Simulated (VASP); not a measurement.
# GaAs: single point with PBE

GaAs:

```
CELL_PARAMETERS angstrom
2.69904 0.00000 0.00000
0.00000 5.55834 0.00000
0.00000 0.00000 2.74438
ATOMIC_POSITIONS crystal
Ga 0.00000 0.50000 0.82477
As 0.00000 0.00000 0.82523
```

This cell differs from its parent crystal: strain +0.0200 x Voigt [0, 1, 0, 0, 0, 0].

```json
{"Program": "VASP 6.6.1", "Task": "single point", "Functional": "PBE", "Potentials or basis": "VASP PAW PBE potentials, release 64 (Ga_d, As)", "Cutoff": "520 eV", "k mesh": "22 × 12 × 22", "Occupations": "gaussian, width 0.15 eV", "Spin": "no spin polarisation"}
```

* Pressure: -0.9 GPa
* Band gap on the k mesh: zero (bands 9 and 10 overlap by 6.85 eV)

Stress tensor (GPa, compression positive):
```
 1.03  0.00  0.00
 0.00 -2.49  0.00
 0.00  0.00 -1.38
```

Levels at points of the mesh, in eV from the Fermi level:
| k point | band 6 | band 7 | band 8 | band 9 | band 10 | band 11 | band 12 | band 13 |
| --- | --- | --- | --- | --- | --- | --- | --- | --- |
| (0.00, 0.00, 0.00) | -13.51 | -7.98 | -5.38 | 4.85 | 5.42 | 6.01 | 9.44 | 9.82 |
| (0.50, 0.00, 0.00) | -10.18 | -5.84 | -3.52 | -2.37 | -1.89 | 3.50 | 7.19 | 9.08 |
| (0.00, 0.50, 0.00) | -13.37 | -9.43 | -1.21 | 0.15 | 4.99 | 5.55 | 9.65 | 9.73 |
| (0.50, 0.50, 0.00) | -10.11 | -5.52 | -5.26 | -2.88 | 1.97 | 3.75 | 7.18 | 7.28 |
| (0.00, 0.00, 0.50) | -10.44 | -5.81 | -3.81 | -2.56 | -1.90 | 3.43 | 7.55 | 8.87 |
| (0.50, 0.00, 0.50) | -6.97 | -3.30 | -3.03 | 0.20 | 1.19 | 1.19 | 1.41 | 3.39 |
| (0.00, 0.50, 0.50) | -10.37 | -5.51 | -5.47 | -2.91 | 1.75 | 3.52 | 7.14 | 7.65 |
| (0.50, 0.50, 0.50) | -6.93 | -3.08 | -2.81 | -1.43 | 0.39 | 0.59 | 3.92 | 5.39 |

Run time: 2.7 min on 1 thread of Intel(R) Xeon(R) 6975P-C (Granite Rapids) (shared host), peak memory 0.73 GiB.

Caveat: the cell differs from its parent crystal (strain +0.0200 x Voigt [0, 1, 0, 0, 0, 0]).
